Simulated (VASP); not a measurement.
Si: single point with PBE+D3(BJ)

Si, a slab with vacuum:

```xyz
8
Lattice="7.6951 0.0000 0.0000 -3.8475 6.6641 0.0000 0.0000 0.0000 18.4708" Properties=species:S:1:pos:R:3 pbc="T T T"
Si    0.0000    2.2214    4.4708
Si   -1.9238    5.5534    4.4708
Si    3.8475    2.2214    4.4708
Si    1.9238    5.5534    4.4708
Si    1.9238    1.1107    4.0000
Si    0.0000    4.4427    4.0000
Si    5.7713    1.1107    4.0000
Si    3.8475    4.4427    4.0000
```

| Property | Result |
| --- | --- |
| Program | VASP 6.6.1 |
| Task | single point |
| Functional | PBE |
| Dispersion | D3(BJ) |
| Potentials or basis | VASP PAW PBE potentials, release 64 (Si) |
| Cutoff | 400 eV |
| k mesh | 6 × 6 × 1 |
| Occupations | gaussian, width 0.1 eV |
| Spin | no spin polarisation |
| Dipole correction | yes |
| Further INCAR settings | ALGO = Normal; EDIFF = 1e-06; NBANDS = 26; NELMDL = -8 |

```yaml
Band_gap_on_the_k_mesh: zero (filled and empty bands touch)
Dispersion_energy_per_atom: -0.191 eV
```

Forces on the atoms (eV/Å):
```
Si   0.000  0.000 -0.003
Si   0.000  0.000 -0.003
Si   0.000  0.000 -0.003
Si   0.000  0.000 -0.003
Si   0.000  0.000  0.003
Si   0.000  0.000  0.003
Si   0.000  0.000  0.003
Si   0.000  0.000  0.003
```

Levels at points of the mesh, in eV from the Fermi level:
```csv
k point,band 12,band 13,band 14,band 15,band 16,band 17,band 18,band 19,band 20,band 21
"(0.00, 0.00, 0.00)",-1.19,-1.19,-1.03,-1.03,-1.03,0.63,0.63,0.63,1.16,1.16
"(0.50, 0.00, 0.00)",-2.42,-2.04,-2.04,-1.13,-1.13,1.14,1.14,1.74,1.74,2.65
```

It took 4.6 min on 1 thread of Intel(R) Xeon(R) Processor (Emerald Rapids), on a shared host, peak memory 0.64 GiB.
